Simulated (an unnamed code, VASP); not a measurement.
**LaSi3Rh in VASP and in the unnamed code**

```xyz
5
Lattice="-2.1367 2.1367 4.9285 2.1367 -2.1367 4.9285 2.1367 2.1367 -4.9285" Properties=species:S:1:pos:R:3 pbc="T T T"
La    0.0000    0.0000    9.8559
Rh    0.0000    0.0000    6.4513
Si    0.0000    0.0000    4.0556
Si    2.1367    0.0000    2.5834
Si    0.0000    2.1367    2.5834
```

Alike in both runs: functional r2SCAN; k mesh 10 × 10 × 10; occupations gaussian, width 0.05 eV; no spin polarisation.

The unnamed code relaxed the structure, and its values are those at the end. VASP's run is a single point on that final structure, the one shown.

```csv
,VASP,unnamed code
version,VASP 6.6.1,unnamed code
potentials or method,"VASP PAW PBE potentials, release 64 (La, Rh_pv, Si)","scalar-relativistic, plane waves, PAW"
plane-wave cutoff (eV),520,500
valence electrons in the cell,38,40
```

VASP gave:

```
gap on the k mesh at the Fermi level (eV) : none
pressure (GPa)                            : 0.0
rms of the force components (eV/Å)        : 0.008
```

Question: Estimate the unnamed code's values.

Answer: gap on the k mesh at the Fermi level (eV): none; pressure (GPa): 0.0; rms of the force components (eV/Å): 0.002.

VASP's potentials were made for PBE, not for r2SCAN. A gap of «none» marks a metal or a gap that the smearing closes. VASP's potentials hold 38 valence electrons a cell and the unnamed code's 40, so a difference there can come from the potentials and not from the codes.

Neither program's run includes spin-orbit coupling.

Run times:

- unnamed code: 34 s of wall time on 8 threads of an Arm Neoverse V2, started by `dft run input.yaml --threads 8 --pin off --max-ram 14336MiB --backend cpu --events-out ev --progress --plain --runs-dir out`.

Each run was timed once on a host shared with other jobs, which can slow it. The unnamed code's time covers its whole relaxation, of 5 steps. The unnamed code was a development build. These times show the scale of the cost.
